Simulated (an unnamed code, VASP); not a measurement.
# Two plane-wave programs on Ti

```
Ti
1.0
     2.96549    0.00000    0.00000
    -1.48274    2.56819    0.00000
     0.00000    0.00000    9.56428
Ti
4
Cartesian
  0.0000 0.0000 0.0000
  0.0000 0.0000 4.7821
  0.0000 1.7121 7.1732
  1.4827 0.8561 2.3911
```

Alike in both runs: task single point; functional PBE; k mesh 9 × 9 × 2; occupations gaussian, width 0.1 eV; no spin polarisation.

|  | VASP | unnamed code |
| --- | --- | --- |
| version | VASP 6.6.1 | unnamed code |
| potentials or method | VASP PAW PBE potentials, release 64 (Ti_sv) | scalar-relativistic, plane waves, PAW |
| plane-wave cutoff (eV) | 500 | 420 |
| valence electrons in the cell | 48 | 48 |

|  | VASP | unnamed code | unnamed code less VASP |
| --- | --- | --- | --- |
| gap on the k mesh at the Fermi level (eV) | none | none | - |
| pressure (GPa) | -4.5 | -4.3 | +0.23 |
| traceless stress, the component that is largest in VASP (GPa) | -0.90 | -0.89 | +0.014 |

A gap of «none» marks a metal or a gap that the smearing closes.
